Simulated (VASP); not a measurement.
# FrCl (F-43m) in VASP: further runs

FrCl is run at these levels: PBE; tasks: single point.

Everything below comes from runs of VASP 6.6.1. Logs are shortened: lines on timing, memory, paths and dates and some standing lists are left out, and cuts for length are marked.

## (1) The cell of the first run

Symmetry: F-43m, No. 216, cubic system. Conventional cell: a = 7.986 Å, b = 7.986 Å, c = 7.986 Å, α = 90.00°, β = 90.00°, γ = 90.00°. Fr (site symmetry -43m) has 4 Cl at 3.46 Å within 4.5 Å. Cl (site symmetry -43m) has 4 Fr at 3.46 Å within 4.5 Å.

## (2) Single point, PBE (63.65 Å³/atom)

INCAR reads:

```
SYSTEM = FrCl
ALGO = Normal ; EDIFF = 1E-6
ENCUT = 500 ; GGA = PE
GGA_COMPAT = .FALSE. ; ISIF = 2
ISMEAR = 0 ; LASPH = .TRUE.
LCHARG = .FALSE. ; LREAL = .FALSE.
LWAVE = .FALSE. ; NBANDS = 15
NELM = 120 ; PREC = Accurate
SIGMA = 0.05
```

KPOINTS reads:

```
k-points
0
G
  4 4 4
  0 0 0
```

POSCAR reads:

```
FrCl
1.0
    0.0000000000      3.9927986765      3.9927986765
    3.9927986765      0.0000000000      3.9927986765
    3.9927986765      3.9927986765      0.0000000000
Fr Cl
1 1
Direct
    0.0000000000      0.0000000000      0.0000000000
    0.2500000000      0.2500000000      0.2500000000
```

Potentials or basis: VASP PAW PBE potentials, release 64 (Fr_sv, Cl).

On the command line:

```
> cat potpaw_PBE.64/Fr_sv/POTCAR potpaw_PBE.64/Cl/POTCAR > POTCAR
> mpirun -np 1 vasp_std > vasp.out
```

OUTCAR:

```text
SYSTEM = FrCl
   EDIFF = 1E-6
   ENCUT = 500
   GGA = PE
   ISIF = 2
   ISMEAR = 0
   LASPH = .TRUE.
   LREAL = .FALSE.
   NELM = 120
   PREC = Accurate

 ion  position               nearest neighbor table
   1  0.000  0.000  0.000-
   2  0.250  0.250  0.250-

  LATTYP: Found a face centered cubic cell.
 ALAT       =     7.9855973530

  Lattice vectors:

 A1 = (   0.0000000000,   3.9927986765,   3.9927986765)
 A2 = (   3.9927986765,   0.0000000000,   3.9927986765)
 A3 = (   3.9927986765,   3.9927986765,   0.0000000000)

Analysis of symmetry for initial positions (statically):
=====================================================================
 Subroutine PRICEL returns:
 Original cell was already a primitive cell.

 Routine SETGRP: Setting up the symmetry group for a
 face centered cubic supercell.

 Subroutine GETGRP returns: Found 24 space group operations
 (whereof 24 operations were pure point group operations)
 out of a pool of 48 trial point group operations.

The static configuration has the point symmetry T_d .

Analysis of symmetry for dynamics (positions and initial velocities):
=====================================================================
 Subroutine PRICEL returns:
 Original cell was already a primitive cell.

 Routine SETGRP: Setting up the symmetry group for a
 face centered cubic supercell.

 Subroutine GETGRP returns: Found 24 space group operations
 (whereof 24 operations were pure point group operations)
 out of a pool of 48 trial point group operations.

The dynamic configuration has the point symmetry T_d .

 Subroutine INISYM returns: Found 24 space group operations
 (whereof 24 operations are pure point group operations),
 and found     1 'primitive' translations

----------------------------------------------------------------------------------------

                                     Primitive cell

  volume of cell :     127.3099

  direct lattice vectors                    reciprocal lattice vectors
     0.000000000  3.992798677  3.992798677    -0.125225447  0.125225447  0.125225447
     3.992798677  0.000000000  3.992798677     0.125225447 -0.125225447  0.125225447
     3.992798677  3.992798677  0.000000000     0.125225447  0.125225447 -0.125225447

  length of vectors
     5.646670040  5.646670040  5.646670040     0.216896837  0.216896837  0.216896837

  position of ions in fractional coordinates (direct lattice)
     0.000000000  0.000000000  0.000000000
     0.250000000  0.250000000  0.250000000

  ion indices of the primitive-cell ions
   primitive index   ion index
                 1           1
                 2           2

----------------------------------------------------------------------------------------

 KPOINTS: k-points

Automatic generation of k-mesh.
 Grid dimensions read from file:
 generate k-points for:    4    4    4

 Generating k-lattice:

  Cartesian coordinates                     Fractional coordinates (reciprocal lattice)
    -0.031306362  0.031306362  0.031306362     0.250000000  0.000000000  0.000000000
     0.031306362 -0.031306362  0.031306362     0.000000000  0.250000000  0.000000000
     0.031306362  0.031306362 -0.031306362     0.000000000  0.000000000  0.250000000

  Length of vectors
     0.054224209  0.054224209  0.054224209

  Shift w.r.t. Gamma in fractional coordinates (k-lattice)
     0.000000000  0.000000000  0.000000000

 Subroutine IBZKPT returns following result:
 ===========================================

 Found      8 irreducible k-points:

 Following reciprocal coordinates:
            Coordinates               Weight
  0.000000  0.000000  0.000000      1.000000
  0.250000  0.000000  0.000000      8.000000
  0.500000  0.000000  0.000000      4.000000
  0.250000  0.250000  0.000000      6.000000
  0.500000  0.250000  0.000000     24.000000
 -0.250000  0.250000  0.000000     12.000000
  0.500000  0.500000  0.000000      3.000000
 -0.250000  0.500000  0.250000      6.000000
   k-points           NKPTS =      8   k-points in BZ     NKDIM =      8   number of bands    NBANDS=     15
   number of dos      NEDOS =    301   number of ions     NIONS =      2
   total plane-waves  NPLWV =  74088
   dimension x,y,z NGX =    42 NGY =   42 NGZ =   42
   dimension x,y,z NGXF=    84 NGYF=   84 NGZF=   84
   ions per type =               1   1
   NGX,Y,Z   is equivalent  to a cutoff of  12.37, 12.37, 12.37 a.u.
   NGXF,Y,Z  is equivalent  to a cutoff of  24.73, 24.73, 24.73 a.u.
 SYSTEM =  FrCl
   PREC   = accura    normal or accurate (medium, high low for compatibility)
   ISTART =      0    job   : 0-new  1-cont  2-samecut
   ICHARG =      2    charge: 1-file 2-atom 10-const
   ISPIN  =      1    spin polarized calculation?
   LNONCOLLINEAR =      F non collinear calculations
   LSORBIT =      F    spin-orbit coupling
   LASPH  =      T    aspherical Exc in radial PAW
   ENCUT  =  500.0 eV  36.75 Ry    6.06 a.u.  10.30 10.30 10.30*2*pi/ulx,y,z
   NELM   =    120;   NELMIN=  2; NELMDL= -5     # of ELM steps
   EDIFF  = 0.1E-05   stopping-criterion for ELM
   LREAL  =      F    real-space projection
   EDIFFG = 0.1E-04   stopping-criterion for IOM
   NSW    =      0    number of steps for IOM
   IBRION =     -1    ionic relax: 0-MD 1-quasi-New 2-CG
   NFREE  =      0    steps in history (QN), initial steepest desc. (CG)
   ISIF   =      2    stress and relaxation
   ISYM   =      2    0-nonsym 1-usesym 2-fastsym
   POTIM  = 0.5000    time-step for ionic-motion
   TEBEG  =    0.0;   TEEND  =   0.0 temperature during run
   PSTRESS=    0.0 pullay stress
   NELECT =      16.0000    total number of electrons
   NUPDOWN=      -1.0000    fix difference up-down
   EMIN   =  10.00;   EMAX   =-10.00  energy-range for DOS
[... 5 lines left out ...]
     AMIX     =   0.40;   BMIX     =  1.00
     AMIX_MAG =   1.60;   BMIX_MAG =  1.00
  volume/ion in A,a.u.               =      63.65       429.56
  Fermi-wavevector in a.u.,A,eV,Ry     =   0.820026  1.549624  9.149129  0.672442
  Thomas-Fermi vector in A             =   1.930935
   LORBIT       =      0    0 simple, 1 ext, 2 COOP (PROOUT), +10 PAW based schemes
   GGA     = PE    functional components
   LHFCALC =     F    Hartree Fock is set to
   AEXX    =    0.0000 exact exchange contribution
   IVDW    =     0    specifies the selected vdW correction
   LEPSILON=     F    determine dielectric tensor
   LRPA    =     F    only Hartree local field effects (RPA)
 non-spin polarized calculation
 Gauss-broadening in eV      SIGMA  =   0.05
  energy-cutoff  :      500.00
  volume of cell :      127.31
 maximum number of plane-waves:      3250
 NGX is ok and might be reduce to    42
   NGX = 21   NGY = 21   NGZ = 21

 number of electron      15.9999999 magnetization

 Free energy of the ion-electron system (eV)
  ---------------------------------------------------
  ext. energy  EPLUGINS =         0.00000000
  ---------------------------------------------------
  free energy    TOTEN  =        -6.20333220 eV

  energy without entropy =       -6.20333220  energy(sigma->0) =       -6.20333220

 E-fermi :  -2.2694     XC(G=0):  -5.8229

 val. band max:       -2.5208439254   @ k =   0.5000   0.5000   0.0000
 cond. band min:       1.4172149819   @ k =   0.0000   0.0000   0.0000
 fundamental gap:      3.9380589073
 Fermi energy:        -2.2694297786

 k-point     1 :       0.0000    0.0000    0.0000
  band No.  band energies     occupation
      1     -23.7480      2.00000
      2     -14.3741      2.00000
      3      -7.5368      2.00000
      4      -7.5368      2.00000
      5      -7.5368      2.00000
      6      -2.7868      2.00000
      7      -2.7868      2.00000
      8      -2.7868      2.00000
      9       1.4172      0.00000
     10       5.3002      0.00000
     11       5.3002      0.00000
     12       5.8491      0.00000
     13       5.8491      0.00000
     14       5.8491      0.00000
     15       8.0035      0.00000

 k-point     2 :       0.2500    0.0000    0.0000
  band No.  band energies     occupation
      1     -23.7454      2.00000
      2     -14.3902      2.00000
      3      -7.5682      2.00000
      4      -7.5611      2.00000
      5      -7.5611      2.00000
      6      -2.7911      2.00000
      7      -2.7300      2.00000
      8      -2.7300      2.00000
      9       2.1860      0.00000
     10       4.9120      0.00000
     11       4.9120      0.00000
     12       5.1600      0.00000
     13       6.4519      0.00000
     14       6.4519      0.00000
     15       6.5739      0.00000

 k-point     3 :       0.5000    0.0000    0.0000
  band No.  band energies     occupation
      1     -23.7428      2.00000
      2     -14.4061      2.00000
      3      -7.6030      2.00000
      4      -7.5849      2.00000
      5      -7.5849      2.00000
      6      -2.7505      2.00000
      7      -2.6750      2.00000
      8      -2.6750      2.00000
      9       3.2375      0.00000
     10       4.0905      0.00000
     11       4.9191      0.00000
     12       4.9191      0.00000
     13       6.3643      0.00000
     14       6.3643      0.00000
     15       6.8958      0.00000

 k-point     4 :       0.2500    0.2500    0.0000
  band No.  band energies     occupation
      1     -23.7445      2.00000
      2     -14.3955      2.00000
      3      -7.5965      2.00000
      4      -7.5965      2.00000
      5      -7.5213      2.00000
      6      -2.9020      2.00000
      7      -2.6555      2.00000
      8      -2.6555      2.00000
      9       2.4719      0.00000
     10       3.9861      0.00000
     11       5.5819      0.00000
     12       5.7565      0.00000
     13       6.2495      0.00000
     14       6.2495      0.00000
     15       7.5242      0.00000

 k-point     5 :       0.5000    0.2500    0.0000
  band No.  band energies     occupation
      1     -23.7419      2.00000
      2     -14.4113      2.00000
      3      -7.6797      2.00000
      4      -7.6199      2.00000
      5      -7.4932      2.00000
      6      -2.8820      2.00000
      7      -2.5976      2.00000
      8      -2.5808      2.00000
      9       3.3705      0.00000
     10       3.8046      0.00000
     11       4.9496      0.00000
     12       5.3755      0.00000
     13       6.6031      0.00000
     14       6.7064      0.00000
     15       6.8904      0.00000

 k-point     6 :      -0.2500    0.2500    0.0000
  band No.  band energies     occupation
      1     -23.7428      2.00000
      2     -14.4060      2.00000
      3      -7.6767      2.00000
      4      -7.5852      2.00000
      5      -7.5061      2.00000
      6      -2.8278      2.00000
      7      -2.6710      2.00000
      8      -2.6117      2.00000
      9       3.0489      0.00000
     10       4.3628      0.00000
     11       4.7299      0.00000
     12       4.8477      0.00000
     13       6.6001      0.00000
     14       6.6933      0.00000
     15       7.1607      0.00000

 k-point     7 :       0.5000    0.5000    0.0000
  band No.  band energies     occupation
      1     -23.7410      2.00000
      2     -14.4166      2.00000
      3      -7.6541      2.00000
      4      -7.6541      2.00000
      5      -7.5079      2.00000
      6      -2.9718      2.00000
      7      -2.5208      2.00000
      8      -2.5208      2.00000
      9       3.4467      0.00000
     10       3.5991      0.00000
     11       5.8173      0.00000
     12       6.2585      0.00000
     13       6.3146      0.00000
     14       6.3146      0.00000
     15       6.6193      0.00000

 k-point     8 :      -0.2500    0.5000    0.2500
  band No.  band energies     occupation
      1     -23.7410      2.00000
      2     -14.4165      2.00000
      3      -7.6990      2.00000
      4      -7.6571      2.00000
      5      -7.4603      2.00000
      6      -2.8847      2.00000
      7      -2.6010      2.00000
      8      -2.5226      2.00000
      9       3.4613      0.00000
     10       3.7066      0.00000
     11       5.2589      0.00000
     12       5.9319      0.00000
     13       6.0679      0.00000
     14       6.3671      0.00000
     15       7.1748      0.00000

------------------------ aborting loop because EDIFF is reached ----------------------------------------

  FORCE on cell =-STRESS in cart. coord.  units (eV):
  Direction    XX          YY          ZZ          XY          YZ          ZX
  --------------------------------------------------------------------------------------
  -------------------------------------------------------------------------------------
  Total       -0.0097834     -0.0097834     -0.0097834      0.0000000      0.0000000     -0.0000000
  in kB       -0.1231229     -0.1231229     -0.1231229      0.0000000      0.0000000     -0.0000000
  external PRESSURE =      -0.1231229 kB  Pullay stress =       0.0000000 kB

 VOLUME and BASIS-vectors are now :
 -----------------------------------------------------------------------------
  energy-cutoff  :      500.00
  volume of cell :      127.31
      direct lattice vectors                 reciprocal lattice vectors
     0.000000000  3.992798677  3.992798677    -0.125225447  0.125225447  0.125225447
     3.992798677  0.000000000  3.992798677     0.125225447 -0.125225447  0.125225447
     3.992798677  3.992798677  0.000000000     0.125225447  0.125225447 -0.125225447

 POSITION                                       TOTAL-FORCE (eV/Angst)
 -----------------------------------------------------------------------------------
      0.00000      0.00000      0.00000        -0.000000     -0.000000      0.000000
      1.99640      1.99640      1.99640         0.000000      0.000000     -0.000000
 -----------------------------------------------------------------------------------
    total drift:                                0.000000      0.000000      0.000000

  FREE ENERGIE OF THE ION-ELECTRON SYSTEM (eV)
  ---------------------------------------------------
  free  energy   TOTEN  =        -6.2033322042 eV

  energy  without entropy=       -6.2033322042  energy(sigma->0) =       -6.20333220
```

Run time: 44 s. Hardware: 1 thread of Intel Xeon 8259CL, shared host; peak memory 0.25 GiB.

Results:

| Property | Result |
| --- | --- |
| Free energy | -6.2033 eV |
| Pressure | 0.0 GPa |
| Band gap on the k mesh | 3.94 eV (least direct gap 4.20 eV) |

Levels at points of the mesh, in eV from the valence-band top:
| k point | band 6 | band 7 | band 8 | band 9 | band 10 | band 11 |
| --- | --- | --- | --- | --- | --- | --- |
| (0.00, 0.00, 0.00) | -0.27 | -0.27 | -0.27 | 3.94 | 7.82 | 7.82 |
| (0.50, 0.00, 0.00) | -0.23 | -0.15 | -0.15 | 5.76 | 6.61 | 7.44 |
| (0.50, 0.50, 0.00) | -0.45 | 0.00 | 0.00 | 5.97 | 6.12 | 8.34 |

Caveat: spin-orbit coupling is left out, which moves the levels of the heavy elements.

(Part 1 of 3 ends here.)
